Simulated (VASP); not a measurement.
# Ga2SiS (P4/mmm) in VASP: single point with PBE

Aim: the single point of Ga2SiS with PBE.

Everything below comes from runs of VASP 6.6.1. Logs are shortened: lines on timing, memory, paths and dates and some standing lists are left out, and cuts for length are marked.

## Step 1: The cell of the first run

It takes space group P4/mmm (No. 123, tetragonal). The conventional cell has a = 3.052 Å, b = 3.052 Å, c = 7.902 Å, α = 90.00°, β = 90.00°, γ = 90.00°. Within 3.8 Å of Ga (site symmetry 4mm) lie 4 Si at 2.87 Å and 4 S at 2.98 Å and 5 Ga at 3.05 to 3.78 Å. Si (site symmetry 4/mmm) has 8 Ga at 2.87 Å and 4 Si at 3.05 Å and 2 S at 3.95 Å within 4.0 Å. Within 4.0 Å of S (site symmetry 4/mmm) lie 8 Ga at 2.98 Å and 4 S at 3.05 Å and 2 Si at 3.95 Å.

The cell was generated, and may not be a known phase.

## Step 2: Single point, PBE

File INCAR:

```
  ALGO = Normal
  EDIFF = 1E-6
  ENCUT = 500
  GGA = PE
  GGA_COMPAT = F
  ISIF = 2
  ISMEAR = 0
  LASPH = T
  LCHARG = F
  LREAL = F
  LWAVE = F
  NBANDS = 26
  NELM = 120
  PREC = Accurate
  SIGMA = 0.1
```

File KPOINTS:

```
k-points
0
Gamma
  6 6 2
```

File POSCAR:

```
Ga2SiS
1.0
    3.0520057900      0.0000000000      0.0000000000
    0.0000000000      3.0520057900      0.0000000000
    0.0000000000      0.0000000000      7.9016495100
Ga Si S
2 1 1
Direct
    0.5000000000      0.5000000000      0.2391030000
    0.5000000000      0.5000000000      0.7608970000
    0.0000000000      0.0000000000      0.0000000000
    0.0000000000      0.0000000000      0.5000000000
```

Potentials or basis: VASP PAW PBE potentials, release 64 (Ga_d, Si, S).

Launch:

```
> cat potpaw_PBE.64/Ga_d/POTCAR potpaw_PBE.64/Si/POTCAR potpaw_PBE.64/S/POTCAR > POTCAR
> mpirun -np 1 vasp_std > vasp.out
```

OUTCAR:

```text
EDIFF = 1E-6
   ENCUT = 500
   GGA = PE
   ISIF = 2
   ISMEAR = 0
   LASPH = T
   LREAL = F
   NELM = 120
   PREC = Accurate

 ion  position               nearest neighbor table
   1  0.500  0.500  0.239-   3 2.87   3 2.87   3 2.87   3 2.87
   2  0.500  0.500  0.761-   3 2.87   3 2.87   3 2.87   3 2.87
   3  0.000  0.000  0.000-   1 2.87   2 2.87   1 2.87   2 2.87   1 2.87   2 2.87   1 2.87   2 2.87

   4  0.000  0.000  0.500-

  LATTYP: Found a simple tetragonal cell.
 ALAT       =     3.0520057900
 C/A-ratio  =     2.5890021362

  Lattice vectors:

 A1 = (   3.0520057900,   0.0000000000,   0.0000000000)
 A2 = (   0.0000000000,   3.0520057900,   0.0000000000)
 A3 = (   0.0000000000,   0.0000000000,   7.9016495100)

Analysis of symmetry for initial positions (statically):
=====================================================================
 Subroutine PRICEL returns:
 Original cell was already a primitive cell.

 Routine SETGRP: Setting up the symmetry group for a
 simple tetragonal supercell.

 Subroutine GETGRP returns: Found 16 space group operations
 (whereof 16 operations were pure point group operations)
 out of a pool of 16 trial point group operations.

The static configuration has the point symmetry D_4h.

Analysis of symmetry for dynamics (positions and initial velocities):
=====================================================================
 Subroutine PRICEL returns:
 Original cell was already a primitive cell.

 Routine SETGRP: Setting up the symmetry group for a
 simple tetragonal supercell.

 Subroutine GETGRP returns: Found 16 space group operations
 (whereof 16 operations were pure point group operations)
 out of a pool of 16 trial point group operations.

The dynamic configuration has the point symmetry D_4h.

 Subroutine INISYM returns: Found 16 space group operations
 (whereof 16 operations are pure point group operations),
 and found     1 'primitive' translations

----------------------------------------------------------------------------------------

                                     Primitive cell

  volume of cell :      73.6018

  direct lattice vectors                    reciprocal lattice vectors
     3.052005790  0.000000000  0.000000000     0.327653376  0.000000000  0.000000000
     0.000000000  3.052005790  0.000000000     0.000000000  0.327653376  0.000000000
     0.000000000  0.000000000  7.901649510     0.000000000  0.000000000  0.126555854

  length of vectors
     3.052005790  3.052005790  7.901649510     0.327653376  0.327653376  0.126555854

  position of ions in fractional coordinates (direct lattice)
     0.500000000  0.500000000  0.239103000
     0.500000000  0.500000000  0.760897000
     0.000000000  0.000000000  0.000000000
     0.000000000  0.000000000  0.500000000

  ion indices of the primitive-cell ions
   primitive index   ion index
                 1           1
                 2           2
                 3           3
                 4           4

----------------------------------------------------------------------------------------

 KPOINTS: k-points

Automatic generation of k-mesh.
 Grid dimensions read from file:
 generate k-points for:    6    6    2

 Generating k-lattice:

  Cartesian coordinates                     Fractional coordinates (reciprocal lattice)
     0.054608896  0.000000000  0.000000000     0.166666667  0.000000000  0.000000000
     0.000000000  0.054608896  0.000000000     0.000000000  0.166666667  0.000000000
     0.000000000  0.000000000  0.063277927     0.000000000  0.000000000  0.500000000

  Length of vectors
     0.054608896  0.054608896  0.063277927

  Shift w.r.t. Gamma in fractional coordinates (k-lattice)
     0.000000000  0.000000000  0.000000000

 Subroutine IBZKPT returns following result:
 ===========================================

 Found     20 irreducible k-points:

 Following reciprocal coordinates:
            Coordinates               Weight
  0.000000  0.000000  0.000000      1.000000
  0.166667  0.000000  0.000000      4.000000
  0.333333  0.000000  0.000000      4.000000
  0.500000  0.000000  0.000000      2.000000
  0.166667  0.166667  0.000000      4.000000
  0.333333  0.166667  0.000000      8.000000
[... 12 lines left out ...]
  0.500000  0.333333  0.500000      4.000000
  0.500000  0.500000  0.500000      1.000000
   k-points           NKPTS =     20   k-points in BZ     NKDIM =     20   number of bands    NBANDS=     26
   number of dos      NEDOS =    301   number of ions     NIONS =      4
   total plane-waves  NPLWV =  34560
   dimension x,y,z NGX =    24 NGY =   24 NGZ =   60
   dimension x,y,z NGXF=    48 NGYF=   48 NGZF=  120
   ions per type =               2   1   1
   NGX,Y,Z   is equivalent  to a cutoff of  13.07, 13.07, 12.62 a.u.
   NGXF,Y,Z  is equivalent  to a cutoff of  26.15, 26.15, 25.25 a.u.
 SYSTEM =  unknown system
   PREC   = accura    normal or accurate (medium, high low for compatibility)
   ISTART =      0    job   : 0-new  1-cont  2-samecut
   ICHARG =      2    charge: 1-file 2-atom 10-const
   ISPIN  =      1    spin polarized calculation?
   LNONCOLLINEAR =      F non collinear calculations
   LSORBIT =      F    spin-orbit coupling
   LASPH  =      T    aspherical Exc in radial PAW
   ENCUT  =  500.0 eV  36.75 Ry    6.06 a.u.   5.56  5.56 14.41*2*pi/ulx,y,z
   NELM   =    120;   NELMIN=  2; NELMDL= -5     # of ELM steps
   EDIFF  = 0.1E-05   stopping-criterion for ELM
   LREAL  =      F    real-space projection
   EDIFFG = 0.1E-04   stopping-criterion for IOM
   NSW    =      0    number of steps for IOM
   IBRION =     -1    ionic relax: 0-MD 1-quasi-New 2-CG
   NFREE  =      0    steps in history (QN), initial steepest desc. (CG)
   ISIF   =      2    stress and relaxation
   ISYM   =      2    0-nonsym 1-usesym 2-fastsym
   POTIM  = 0.5000    time-step for ionic-motion
   TEBEG  =    0.0;   TEEND  =   0.0 temperature during run
   PSTRESS=    0.0 pullay stress
   NELECT =      36.0000    total number of electrons
   NUPDOWN=      -1.0000    fix difference up-down
   EMIN   =  10.00;   EMAX   =-10.00  energy-range for DOS
   EFERMI =   0.00;   METHOD = LEGACY
   ISMEAR =     0;   SIGMA  =   0.10  broadening in eV -4-tet -1-fermi 0-gaus
   EFERMI_NEDOS =   21; number of points for ismear=-14 and -15
   IALGO  =     38    algorithm
   IMIX   =      4    mixing-type and parameters
     AMIX     =   0.40;   BMIX     =  1.00
     AMIX_MAG =   1.60;   BMIX_MAG =  1.00
  volume/ion in A,a.u.               =      18.40       124.17
  Fermi-wavevector in a.u.,A,eV,Ry     =   1.289871  2.437502 22.636916  1.663766
  Thomas-Fermi vector in A             =   2.421737
   LORBIT       =      0    0 simple, 1 ext, 2 COOP (PROOUT), +10 PAW based schemes
   GGA     = PE    functional components
   LHFCALC =     F    Hartree Fock is set to
   AEXX    =    0.0000 exact exchange contribution
   IVDW    =     0    specifies the selected vdW correction
   LEPSILON=     F    determine dielectric tensor
   LRPA    =     F    only Hartree local field effects (RPA)
 non-spin polarized calculation
 Gauss-broadening in eV      SIGMA  =   0.10
  energy-cutoff  :      500.00
  volume of cell :       73.60
 maximum number of plane-waves:      1887
 NGX is ok and might be reduce to    24
   NGX = 11   NGY = 11   NGZ = 29

 number of electron      36.0000029 magnetization

 Free energy of the ion-electron system (eV)
  ---------------------------------------------------
  ext. energy  EPLUGINS =         0.00000000
  ---------------------------------------------------
  free energy    TOTEN  =       -13.94519983 eV

  energy without entropy =      -13.92261968  energy(sigma->0) =      -13.93390975

 E-fermi :   6.0999     XC(G=0): -10.7121

 val. band max:        6.0941565485   @ k =   0.3333   0.0000   0.5000
 cond. band min:       6.1595886828   @ k =   0.3333   0.1667   0.5000
 fundamental gap:      0.0654321343
 Fermi energy:         6.0999331265

 k-point     1 :       0.0000    0.0000    0.0000
  band No.  band energies     occupation
      1      -8.8470      2.00000
      2      -8.8442      2.00000
      3      -8.7834      2.00000
      4      -8.7523      2.00000
      5      -8.6770      2.00000
      6      -8.6770      2.00000
[... 18 lines left out ...]
     25      12.3210      0.00000
     26      13.4993      0.00000

 k-point     2 :       0.1667    0.0000    0.0000
  band No.  band energies     occupation
      1      -8.8211      2.00000
      2      -8.8176      2.00000
      3      -8.7627      2.00000
      4      -8.7299      2.00000
      5      -8.7253      2.00000
      6      -8.6911      2.00000
[... 18 lines left out ...]
     25      13.2909      0.00000
     26      14.1622      0.00000

 k-point     3 :       0.3333    0.0000    0.0000
  band No.  band energies     occupation
      1      -8.8047      2.00000
      2      -8.7961      2.00000
      3      -8.7893      2.00000
      4      -8.7379      2.00000
      5      -8.6921      2.00000
      6      -8.6811      2.00000
[... 18 lines left out ...]
     25      13.5031      0.00000
     26      14.1079      0.00000

 k-point     4 :       0.5000    0.0000    0.0000
  band No.  band energies     occupation
      1      -8.8371      2.00000
      2      -8.7888      2.00000
      3      -8.7814      2.00000
      4      -8.7606      2.00000
      5      -8.6970      2.00000
      6      -8.6951      2.00000
[... 18 lines left out ...]
     25      14.4621      0.00000
     26      14.7075      0.00000
[... 380 lines left out ...]
      1      -8.7720      2.00000
      2      -8.7646      2.00000
      3      -8.7442      2.00000
      4      -8.7429      2.00000
      5      -8.7354      2.00000
      6      -8.7272      2.00000
[... 18 lines left out ...]
     25      11.2882      0.00000
     26      11.6310      0.00000

 k-point    19 :       0.5000    0.3333    0.5000
  band No.  band energies     occupation
      1      -8.7955      2.00000
      2      -8.7881      2.00000
      3      -8.7631      2.00000
      4      -8.7579      2.00000
      5      -8.7338      2.00000
      6      -8.7257      2.00000
[... 18 lines left out ...]
     25      10.6449      0.00000
     26      11.4303      0.00000

 k-point    20 :       0.5000    0.5000    0.5000
  band No.  band energies     occupation
      1      -8.8225      2.00000
      2      -8.8147      2.00000
      3      -8.7560      2.00000
      4      -8.7560      2.00000
      5      -8.7467      2.00000
      6      -8.7467      2.00000
[... 18 lines left out ...]
     25       8.5966      0.00000
     26       9.0798      0.00000

------------------------ aborting loop because EDIFF is reached ----------------------------------------

  FORCE on cell =-STRESS in cart. coord.  units (eV):
  Direction    XX          YY          ZZ          XY          YZ          ZX
  --------------------------------------------------------------------------------------
  -------------------------------------------------------------------------------------
  Total       -0.4825792     -0.4825792     -1.5940477      0.0000000      0.0000000      0.0000000
  in kB      -10.5048710    -10.5048710    -34.6995169      0.0000000      0.0000000      0.0000000
  external PRESSURE =     -18.5697530 kB  Pullay stress =       0.0000000 kB

 VOLUME and BASIS-vectors are now :
 -----------------------------------------------------------------------------
  energy-cutoff  :      500.00
  volume of cell :       73.60
      direct lattice vectors                 reciprocal lattice vectors
     3.052005790  0.000000000  0.000000000     0.327653376  0.000000000  0.000000000
     0.000000000  3.052005790  0.000000000     0.000000000  0.327653376  0.000000000
     0.000000000  0.000000000  7.901649510     0.000000000  0.000000000  0.126555854

 POSITION                                       TOTAL-FORCE (eV/Angst)
 -----------------------------------------------------------------------------------
      1.52600      1.52600      1.88931         0.000000     -0.000000      0.374778
      1.52600      1.52600      6.01234        -0.000000     -0.000000     -0.374778
      0.00000      0.00000      0.00000         0.000000      0.000000      0.000000
      0.00000      0.00000      3.95082         0.000000      0.000000      0.000000
 -----------------------------------------------------------------------------------
    total drift:                                0.000000     -0.000000     -0.000000

  FREE ENERGIE OF THE ION-ELECTRON SYSTEM (eV)
  ---------------------------------------------------
  free  energy   TOTEN  =       -13.9451998274 eV

  energy  without entropy=      -13.9226196823  energy(sigma->0) =      -13.93390975
```

It took 26 s on 1 thread of Intel Xeon 8481C, shared host; peak memory 0.19 GiB.

What came out:

```
Free energy            : -13.9452 eV
Pressure               : -1.9 GPa
Largest force          : 0.375 eV/Å
Band gap on the k mesh : zero (bands 18 and 19 overlap by 4.80 eV)
```

Forces in eV/Å, atoms in the order of the input:
```
Ga   0.000  0.000  0.375
Ga   0.000  0.000 -0.375
Si   0.000  0.000  0.000
S    0.000  0.000  0.000
```

Caveat: the k points lie up to 0.40 Å⁻¹ apart, too coarse for converged energies and pressures of a metal.

The gap in the log of VASP goes by the Fermi energy; the results here count the filled bands.